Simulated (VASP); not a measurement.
Ru:

```
Ru
1.0
     2.70580    0.00000    0.00000
    -1.35290    2.34329    0.00000
     0.00000    0.00000    4.28190
Ru
2
Direct
  0.33333 0.66667 0.25000
  0.66667 0.33333 0.75000
```

* Program: VASP 6.6.1
* Task: relaxation of cell and atoms
* Functional: PBEsol
* Potentials or basis: VASP PAW PBE potentials, release 64 (Ru_pv)
* Cutoff: 500 eV
* k mesh: 10 × 10 × 6
* Occupations: methfessel-paxton, width 0.1 eV
* Spin: no spin polarisation

At the start: pressure -6.3 GPa; volume 13.57 Å³/atom.

Question: Where does the relaxation end?

Answer: Over 6 steps the energy falls by 6.5 meV/atom and the volume is 13.33 Å³/atom (-1.8 %); space group P6_3/mmc (No. 194, to 0.1 Å) before and after.

Step by step:
```
step  energy change (eV)  largest force (eV/Å)  pressure (GPa)  volume (Å³)
   1              0.0000                0.0000           -6.27        27.15
   2              0.1026                0.0000           24.35        25.11
   3             -0.0122                0.0000            0.22        26.63
   4             -0.0122                0.0000            0.40        26.62
   5             -0.0125                0.0000           -0.27        26.68
   6             -0.0129                0.0000            0.01        26.65
```

Final structure:
```xyz
2
Lattice="2.6984 0.0000 0.0000 -1.3492 2.3369 0.0000 0.0000 0.0000 4.2268" Properties=species:S:1:pos:R:3 pbc="T T T"
Ru    0.0000    1.5579    1.0567
Ru    1.3492    0.7790    3.1701
```

Caveat: the PAW data sets were made with another functional, which shifts forces and pressure a little.

The PBEsol cell relaxation behind this (2 atoms in its input) needed 92 s of wall time on one MPI rank of Intel Xeon Platinum 8259CL (Skylake/Cascade Lake). Command: `mpirun -np 1 vasp_std > vasp.out`. The host was shared, so the time is rough.
